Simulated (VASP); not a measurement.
# NaH (Fm-3m) in VASP: further runs

The runs below take NaH through single point, with revPBE+D4.

All numbers are computed with VASP 6.6.1; they aren't measurements. Logs are shortened: lines on timing, memory, paths and dates and some standing lists are left out, and cuts for length are marked.

## (1) The cell of the first run

Symmetry: Fm-3m, No. 225, cubic system. Conventional cell: a = 4.842 Å, b = 4.842 Å, c = 4.842 Å, α = 90.00°, β = 90.00°, γ = 90.00°. Within 3.2 Å of Na (site symmetry m-3m) lie 6 H at 2.42 Å. H (site symmetry m-3m) has 6 Na at 2.42 Å within 3.2 Å.

## (2) Single point, revPBE+D4

INCAR

```
SYSTEM = NaH
PREC     = Accurate       ! precision mode
ENCUT    = 500            ! plane-wave cutoff, eV
EDIFF    = 1E-6           ! SCF threshold, eV
ISMEAR   = 0              ! smearing method
SIGMA    = 0.01           ! smearing width, eV
LREAL    = .False.        ! projectors in reciprocal space
LASPH    = .True.         ! aspherical terms in the spheres
NELM     = 120            ! most SCF steps
ALGO     = Normal         ! electronic algorithm
ISIF     = 2              ! what is computed and relaxed
LWAVE    = .False.        ! write WAVECAR
LCHARG   = .False.        ! write CHGCAR
GGA      = RE             ! functional
IVDW     = 13             ! dispersion correction
NBANDS   = 11             ! bands
GGA_COMPAT= .False.
```

KPOINTS

```
Automatic mesh
0
Gamma
  7 7 7
  0 0 0
```

POSCAR

```
NaH
1.0
    0.0000000000      2.4210974894      2.4210974894
    2.4210974894      0.0000000000      2.4210974894
    2.4210974894      2.4210974894      0.0000000000
Na H
1 1
Direct
    0.0000000000      0.0000000000      0.0000000000
    0.5000000000      0.5000000000      0.5000000000
```

Potentials or basis: VASP PAW PBE potentials, release 64 (Na_pv, H).

Run with:

```console
$ cat potpaw_PBE.64/Na_pv/POTCAR potpaw_PBE.64/H/POTCAR > POTCAR
$ mpirun -np 1 vasp_std > vasp.out
```

OUTCAR:

```text
SYSTEM = NaH
   PREC = Accurate
   ENCUT = 500
   EDIFF = 1E-6
   ISMEAR = 0
   LREAL = .False.
   LASPH = .True.
   NELM = 120
   ISIF = 2
   GGA = RE
   IVDW = 13

 ion  position               nearest neighbor table
   1  0.000  0.000  0.000-
   2  0.500  0.500  0.500-

  LATTYP: Found a face centered cubic cell.
 ALAT       =     4.8421949788

  Lattice vectors:

 A1 = (   0.0000000000,   2.4210974894,   2.4210974894)
 A2 = (   2.4210974894,   0.0000000000,   2.4210974894)
 A3 = (   2.4210974894,   2.4210974894,   0.0000000000)

Analysis of symmetry for initial positions (statically):
=====================================================================
 Subroutine PRICEL returns:
 Original cell was already a primitive cell.

 Routine SETGRP: Setting up the symmetry group for a
 face centered cubic supercell.

 Subroutine GETGRP returns: Found 48 space group operations
 (whereof 48 operations were pure point group operations)
 out of a pool of 48 trial point group operations.

The static configuration has the point symmetry O_h .

Analysis of symmetry for dynamics (positions and initial velocities):
=====================================================================
 Subroutine PRICEL returns:
 Original cell was already a primitive cell.

 Routine SETGRP: Setting up the symmetry group for a
 face centered cubic supercell.

 Subroutine GETGRP returns: Found 48 space group operations
 (whereof 48 operations were pure point group operations)
 out of a pool of 48 trial point group operations.

The dynamic configuration has the point symmetry O_h .

 Subroutine INISYM returns: Found 48 space group operations
 (whereof 48 operations are pure point group operations),
 and found     1 'primitive' translations

----------------------------------------------------------------------------------------

                                     Primitive cell

  volume of cell :      28.3836

  direct lattice vectors                    reciprocal lattice vectors
     0.000000000  2.421097489  2.421097489    -0.206517913  0.206517913  0.206517913
     2.421097489  0.000000000  2.421097489     0.206517913 -0.206517913  0.206517913
     2.421097489  2.421097489  0.000000000     0.206517913  0.206517913 -0.206517913

  length of vectors
     3.423948905  3.423948905  3.423948905     0.357699518  0.357699518  0.357699518

  position of ions in fractional coordinates (direct lattice)
     0.000000000  0.000000000  0.000000000
     0.500000000  0.500000000  0.500000000

  ion indices of the primitive-cell ions
   primitive index   ion index
                 1           1
                 2           2

----------------------------------------------------------------------------------------

 KPOINTS: Automatic mesh

Automatic generation of k-mesh.
 Grid dimensions read from file:
 generate k-points for:    7    7    7

 Generating k-lattice:

  Cartesian coordinates                     Fractional coordinates (reciprocal lattice)
    -0.029502559  0.029502559  0.029502559     0.142857143  0.000000000  0.000000000
     0.029502559 -0.029502559  0.029502559     0.000000000  0.142857143  0.000000000
     0.029502559  0.029502559 -0.029502559     0.000000000  0.000000000  0.142857143

  Length of vectors
     0.051099931  0.051099931  0.051099931

  Shift w.r.t. Gamma in fractional coordinates (k-lattice)
     0.000000000  0.000000000  0.000000000

 Subroutine IBZKPT returns following result:
 ===========================================

 Found     20 irreducible k-points:

 Following reciprocal coordinates:
            Coordinates               Weight
  0.000000  0.000000  0.000000      1.000000
  0.142857  0.000000  0.000000      8.000000
  0.285714  0.000000  0.000000      8.000000
  0.428571  0.000000  0.000000      8.000000
  0.142857  0.142857  0.000000      6.000000
  0.285714  0.142857  0.000000     24.000000
[... 12 lines left out ...]
 -0.428571  0.428571  0.142857     24.000000
 -0.285714  0.428571  0.142857     24.000000
   k-points           NKPTS =     20   k-points in BZ     NKDIM =     20   number of bands    NBANDS=     11
   number of dos      NEDOS =    301   number of ions     NIONS =      2
   total plane-waves  NPLWV =  21952
   dimension x,y,z NGX =    28 NGY =   28 NGZ =   28
   dimension x,y,z NGXF=    56 NGYF=   56 NGZF=   56
   ions per type =               1   1
   NGX,Y,Z   is equivalent  to a cutoff of  13.60, 13.60, 13.60 a.u.
   NGXF,Y,Z  is equivalent  to a cutoff of  27.19, 27.19, 27.19 a.u.
 SYSTEM =  NaH
   PREC   = accura    normal or accurate (medium, high low for compatibility)
   ISTART =      0    job   : 0-new  1-cont  2-samecut
   ICHARG =      2    charge: 1-file 2-atom 10-const
   ISPIN  =      1    spin polarized calculation?
   LNONCOLLINEAR =      F non collinear calculations
   LSORBIT =      F    spin-orbit coupling
   LASPH  =      T    aspherical Exc in radial PAW
   ENCUT  =  500.0 eV  36.75 Ry    6.06 a.u.   6.24  6.24  6.24*2*pi/ulx,y,z
   NELM   =    120;   NELMIN=  2; NELMDL= -5     # of ELM steps
   EDIFF  = 0.1E-05   stopping-criterion for ELM
   LREAL  =      F    real-space projection
   EDIFFG = 0.1E-04   stopping-criterion for IOM
   NSW    =      0    number of steps for IOM
   IBRION =     -1    ionic relax: 0-MD 1-quasi-New 2-CG
   NFREE  =      0    steps in history (QN), initial steepest desc. (CG)
   ISIF   =      2    stress and relaxation
   ISYM   =      2    0-nonsym 1-usesym 2-fastsym
   POTIM  = 0.5000    time-step for ionic-motion
   TEBEG  =    0.0;   TEEND  =   0.0 temperature during run
   PSTRESS=    0.0 pullay stress
   NELECT =       8.0000    total number of electrons
   NUPDOWN=      -1.0000    fix difference up-down
   EMIN   =  10.00;   EMAX   =-10.00  energy-range for DOS
   EFERMI =   0.00;   METHOD = LEGACY
   ISMEAR =     0;   SIGMA  =   0.01  broadening in eV -4-tet -1-fermi 0-gaus
   EFERMI_NEDOS =   21; number of points for ismear=-14 and -15
   IALGO  =     38    algorithm
   IMIX   =      4    mixing-type and parameters
     AMIX     =   0.40;   BMIX     =  1.00
     AMIX_MAG =   1.60;   BMIX_MAG =  1.00
  volume/ion in A,a.u.               =      14.19        95.77
  Fermi-wavevector in a.u.,A,eV,Ry     =   1.073369  2.028374 15.675570  1.152122
  Thomas-Fermi vector in A             =   2.209167
   LORBIT       =      0    0 simple, 1 ext, 2 COOP (PROOUT), +10 PAW based schemes
   GGA     = RE    functional components
   LHFCALC =     F    Hartree Fock is set to
   AEXX    =    0.0000 exact exchange contribution
   IVDW    =    13    specifies the selected vdW correction
   LEPSILON=     F    determine dielectric tensor
   LRPA    =     F    only Hartree local field effects (RPA)
 non-spin polarized calculation
 Gauss-broadening in eV      SIGMA  =   0.01
  energy-cutoff  :      500.00
  volume of cell :       28.38
 maximum number of plane-waves:       728
 NGX is ok and might be reduce to    28

 number of electron       8.0000001 magnetization

 Free energy of the ion-electron system (eV)
  ---------------------------------------------------
  ext. energy  EPLUGINS =         0.00000000
  ---------------------------------------------------
  free energy    TOTEN  =        -4.98184639 eV

  energy without entropy =       -4.98184639  energy(sigma->0) =       -4.98184639

 E-fermi :  -1.0811     XC(G=0):  -7.5101

 val. band max:       -1.1327360988   @ k =  -0.2857   0.4286   0.1429
 cond. band min:       3.2675622567   @ k =   0.4286   0.0000   0.0000
 fundamental gap:      4.4002983555
 Fermi energy:        -1.0810950148

 k-point     1 :       0.0000    0.0000    0.0000
  band No.  band energies     occupation
      1     -23.1583      2.00000
      2     -23.1583      2.00000
      3     -23.1583      2.00000
      4      -4.5693      2.00000
      5       9.4018      0.00000
      6      14.7108      0.00000
      7      14.7108      0.00000
      8      14.7108      0.00000
      9      15.4524      0.00000
     10      15.4524      0.00000
     11      15.4524      0.00000

 k-point     2 :       0.1429    0.0000    0.0000
  band No.  band energies     occupation
      1     -23.1753      2.00000
      2     -23.1603      2.00000
      3     -23.1603      2.00000
      4      -4.2259      2.00000
      5       8.2727      0.00000
      6      11.7646      0.00000
      7      13.7188      0.00000
      8      13.7188      0.00000
      9      16.6216      0.00000
     10      16.6216      0.00000
     11      16.7968      0.00000

 k-point     3 :       0.2857    0.0000    0.0000
  band No.  band energies     occupation
      1     -23.2132      2.00000
      2     -23.1649      2.00000
      3     -23.1649      2.00000
      4      -3.2741      2.00000
      5       5.5582      0.00000
      6      10.3513      0.00000
      7      12.8813      0.00000
      8      12.8813      0.00000
      9      16.2869      0.00000
     10      16.2869      0.00000
     11      18.0717      0.00000

 k-point     4 :       0.4286    0.0000    0.0000
  band No.  band energies     occupation
      1     -23.2432      2.00000
      2     -23.1685      2.00000
      3     -23.1685      2.00000
      4      -2.1201      2.00000
      5       3.2676      0.00000
      6       9.8722      0.00000
      7      12.4694      0.00000
      8      12.4694      0.00000
      9      15.5864      0.00000
     10      15.5864      0.00000
     11      18.0803      0.00000

 k-point     5 :       0.1429    0.1429    0.0000
  band No.  band energies     occupation
      1     -23.1748      2.00000
      2     -23.1640      2.00000
      3     -23.1640      2.00000
      4      -4.1150      2.00000
      5       8.1780      0.00000
      6      12.3444      0.00000
      7      12.3935      0.00000
      8      12.3935      0.00000
      9      15.8774      0.00000
     10      17.5664      0.00000
     11      18.7498      0.00000
[... 155 lines left out ...]
 k-point    17 :       0.4286    0.2857    0.1429
  band No.  band energies     occupation
      1     -23.2176      2.00000
      2     -23.1847      2.00000
      3     -23.1720      2.00000
      4      -2.5411      2.00000
      5       5.3711      0.00000
      6       7.6428      0.00000
      7      10.6694      0.00000
      8      14.3456      0.00000
      9      14.4277      0.00000
     10      17.0012      0.00000
     11      20.1412      0.00000

 k-point    18 :      -0.4286    0.2857    0.1429
  band No.  band energies     occupation
      1     -23.2288      2.00000
      2     -23.1949      2.00000
      3     -23.1774      2.00000
      4      -1.6025      2.00000
      5       4.1326      0.00000
      6       6.5567      0.00000
      7       9.7219      0.00000
      8      14.2180      0.00000
      9      15.4868      0.00000
     10      17.7894      0.00000
     11      20.1905      0.00000

 k-point    19 :      -0.4286    0.4286    0.1429
  band No.  band energies     occupation
      1     -23.2279      2.00000
      2     -23.1962      2.00000
      3     -23.1871      2.00000
      4      -1.3345      2.00000
      5       4.3288      0.00000
      6       6.7102      0.00000
      7       8.3844      0.00000
      8      13.4184      0.00000
      9      13.7114      0.00000
     10      19.1888      0.00000
     11      22.0568      0.00000

 k-point    20 :      -0.2857    0.4286    0.1429
  band No.  band energies     occupation
      1     -23.2167      2.00000
      2     -23.2125      2.00000
      3     -23.1856      2.00000
      4      -1.1327      2.00000
      5       4.8661      0.00000
      6       5.1462      0.00000
      7       8.3318      0.00000
      8      14.0177      0.00000
      9      16.6212      0.00000
     10      18.2870      0.00000
     11      19.0829      0.00000

------------------------ aborting loop because EDIFF is reached ----------------------------------------

  DFT-D4 for vdW energy calculation

  Edisp (eV):   -0.21948

  FORCE on cell =-STRESS in cart. coord.  units (eV):
  Direction    XX          YY          ZZ          XY          YZ          ZX
  --------------------------------------------------------------------------------------
  -------------------------------------------------------------------------------------
  Total      -0.01066    -0.01066    -0.01066    -0.00000     0.00000    -0.00000
  in kB      -0.60184    -0.60184    -0.60184    -0.00000     0.00000    -0.00000
  external pressure =       -0.60 kB  Pullay stress =        0.00 kB

 VOLUME and BASIS-vectors are now :
 -----------------------------------------------------------------------------
  energy-cutoff  :      500.00
  volume of cell :       28.38
      direct lattice vectors                 reciprocal lattice vectors
     0.000000000  2.421097489  2.421097489    -0.206517913  0.206517913  0.206517913
     2.421097489  0.000000000  2.421097489     0.206517913 -0.206517913  0.206517913
     2.421097489  2.421097489  0.000000000     0.206517913  0.206517913 -0.206517913

 POSITION                                       TOTAL-FORCE (eV/Angst)
 -----------------------------------------------------------------------------------
      0.00000      0.00000      0.00000         0.000000      0.000000      0.000000
      2.42110      2.42110      2.42110         0.000000      0.000000     -0.000000
 -----------------------------------------------------------------------------------
    total drift:                               -0.000000     -0.000000      0.000000

  FREE ENERGIE OF THE ION-ELECTRON SYSTEM (eV)
  ---------------------------------------------------
  free  energy   TOTEN  =        -5.2013243288 eV

  energy  without entropy=       -5.2013243288  energy(sigma->0) =       -5.20132433
```

Wall time 8.2 s (1 thread of Intel Xeon Platinum 8259CL at 2.50GHz (Skylake/Cascade Lake), shared host); peak memory 0.15 GiB.

What came out:

| Item | Value |
| --- | --- |
| Free energy | -5.2013 eV |
| Pressure | -0.1 GPa |
| Band gap on the k mesh | 4.40 eV (least direct gap 5.01 eV) |
| Dispersion energy per atom | -0.110 eV |

Levels at points of the mesh, in eV from the valence-band top:
| k point | band 2 | band 3 | band 4 | band 5 | band 6 | band 7 |
| --- | --- | --- | --- | --- | --- | --- |
| (0.00, 0.00, 0.00) | -22.03 | -22.03 | -3.44 | 10.53 | 15.84 | 15.84 |

Caveat: the PAW data sets were made with another functional, which shifts forces and pressure a little; an odd mesh through Γ misses points on the zone boundary, where band edges can lie. revPBE gaps usually lie below the measured ones, often by a third to a half.

## (3) Single point, revPBE+D4

This run uses another cell than the first one, of 13.08 Å³/atom.

INCAR

```
SYSTEM = NaH
PREC = Accurate
ENCUT = 500
EDIFF = 1E-6
ISMEAR = 0
SIGMA = 0.01
LREAL = .FALSE.
LASPH = .TRUE.
NELM = 120
ALGO = Normal
ISIF = 2
LWAVE = .FALSE.
LCHARG = .FALSE.
GGA = RE
IVDW = 13
NBANDS = 11
GGA_COMPAT = .FALSE.
```

KPOINTS

```
regular mesh
0
G
  7 7 7
  0 0 0
```

POSCAR

```
NaH
1.0
    0.0000000000      2.3561364061      2.3561364061
    2.3561364061      0.0000000000      2.3561364061
    2.3561364061      2.3561364061      0.0000000000
Na H
1 1
Direct
    0.0000000000      0.0000000000      0.0000000000
    0.5000000000      0.5000000000      0.5000000000
```

Potentials or basis: VASP PAW PBE potentials, release 64 (Na_pv, H).

Run with:

```console
$ cat potpaw_PBE.64/Na_pv/POTCAR potpaw_PBE.64/H/POTCAR > POTCAR
$ mpirun -np 1 vasp_std > vasp.out
```

Wall time 7 s (1 thread of Intel Xeon Platinum 8259CL at 2.50GHz (Skylake/Cascade Lake), shared host); peak memory 0.13 GiB.

The run converged. Its results:

| Property | Result |
| --- | --- |
| Free energy | -5.1875 eV |
| Pressure | 2.0 GPa |
| Band gap on the k mesh | 4.57 eV (least direct gap 5.20 eV) |
| Dispersion energy per atom | -0.118 eV |

Levels at points of the mesh, in eV from the valence-band top:
| k point | band 1 | band 2 | band 3 | band 4 | band 5 | band 6 | band 7 | band 8 | band 9 |
| --- | --- | --- | --- | --- | --- | --- | --- | --- | --- |
| (0.00, 0.00, 0.00) | -21.88 | -21.88 | -21.88 | -3.67 | 11.27 | 16.47 | 16.47 | 16.47 | 17.41 |

Caveat: the PAW data sets were made with another functional, which shifts forces and pressure a little; an odd mesh through Γ misses points on the zone boundary, where band edges can lie.
